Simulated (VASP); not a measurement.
**MoSe2: single point with LDA**

Crystal: MoSe2.

```
Mo Se
1.0
     3.21596    0.00000    0.00000
    -1.60798    2.78510    0.00000
     0.00000    0.00000   12.79601
Mo Se
2 4
Direct
  0.33333 0.66667 0.25000
  0.66667 0.33333 0.75000
  0.33333 0.66667 0.61953
  0.66667 0.33333 0.11953
  0.33333 0.66667 0.88047
  0.66667 0.33333 0.38047
```

This cell differs from its parent crystal: film at in-plane strain -0.01.

- Program: VASP 6.6.1
- Task: single point
- Functional: LDA
- Potentials or basis: VASP PAW LDA potentials, release 64 (Mo_sv, Se)
- Cutoff: 500 eV
- k mesh: 6 × 6 × 2
- Occupations: gaussian, width 0.01 eV
- Spin: no spin polarisation

```
Pressure               : 2.2 GPa
Largest force          : 0.078 eV/Å
Band gap on the k mesh : 0.79 eV (least direct gap 1.62 eV)
```

Forces in eV/Å, atoms in the order of the input:
```
Mo   0.000  0.000  0.000
Mo   0.000  0.000  0.000
Se   0.000  0.000 -0.078
Se   0.000  0.000 -0.078
Se   0.000  0.000  0.078
Se   0.000  0.000  0.078
```

Stress tensor (GPa, compression positive):
```
2.97 0.00 0.00
0.00 2.97 0.00
0.00 0.00 0.72
```

Levels at points of the mesh, in eV from the valence-band top:
| k point | band 23 | band 24 | band 25 | band 26 | band 27 | band 28 | band 29 | band 30 |
| --- | --- | --- | --- | --- | --- | --- | --- | --- |
| (0.00, 0.00, 0.00) | -1.36 | -1.33 | -0.78 | 0.00 | 2.74 | 2.74 | 2.82 | 2.82 |
| (0.50, 0.00, 0.00) | -1.18 | -1.12 | -0.98 | -0.69 | 1.81 | 1.86 | 1.96 | 2.42 |
| (0.00, 0.00, 0.50) | -1.39 | -1.39 | -0.20 | -0.20 | 2.76 | 2.76 | 2.76 | 2.76 |
| (0.50, 0.00, 0.50) | -1.14 | -1.14 | -0.84 | -0.84 | 1.83 | 1.83 | 2.20 | 2.20 |

Wall time 56 s on 1 thread of Intel Xeon 8259CL, with other jobs on the host, peak memory 0.2 GiB.

Caveat: the cell differs from its parent crystal (film at in-plane strain -0.01). A k mesh can miss the band edges.
